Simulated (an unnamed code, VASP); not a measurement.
**NbAs in VASP and in the unnamed code**

```
Nb As
1.0
    -1.72585    1.72585    5.84000
     1.72585   -1.72585    5.84000
     1.72585    1.72585   -5.84000
Nb As
2 2
Direct
  0.50000 0.00000 0.50000
  0.75000 0.75000 0.00000
  0.91600 0.41600 0.50000
  0.16600 0.16600 0.00000
```

Alike in both runs: functional LDA; k mesh 11 × 11 × 11; occupations fermi-dirac, width 0.05 eV; no spin polarisation; Hubbard terms Nb d U = 2.0 eV.

```csv
,VASP,unnamed code
version,VASP 6.6.1,unnamed code
potentials or method,"VASP PAW LDA potentials, release 64 (Nb_sv, As)",unnamed-code PAW
plane-wave cutoff (eV),520,420
valence electrons in the cell,36,56
task,single point,projected density of states
```

|  | VASP | unnamed code | unnamed code less VASP |
| --- | --- | --- | --- |
| gap on the k mesh at the Fermi level (eV) | none | none | - |
| pressure (GPa) | -2.7 | -4.9 | -2.15 |
| traceless stress, the component that is largest in VASP (GPa) | 0.86 | 1.09 | +0.234 |
| rms of the force components (eV/Å) | 0.164 | 0.157 | -0.0074 |

LDA's correlation is that of Perdew and Zunger in VASP and of Perdew and Wang (1992) in the unnamed code. The programs project onto different local orbitals, so the same U acts differently, and such runs can settle in different states. Atom by atom the forces differ by 0.007 eV/Å (rms over components). A gap of «none» marks a metal or a gap that the smearing closes. VASP's potentials hold 36 valence electrons a cell and the unnamed code's 56, so a difference there can come from the potentials and not from the codes.

Cost of the runs:

- unnamed code: 74 s of wall time on 2 threads of an Arm Neoverse V1, started by `dft run input.yaml --threads 2 --pin off --max-ram 5632MiB --backend cpu --events-out ev --progress --plain --runs-dir out`.

Each time is that of a single run on a shared host, so it is rough. A time includes anything else that the run computed. The unnamed code was a development build.
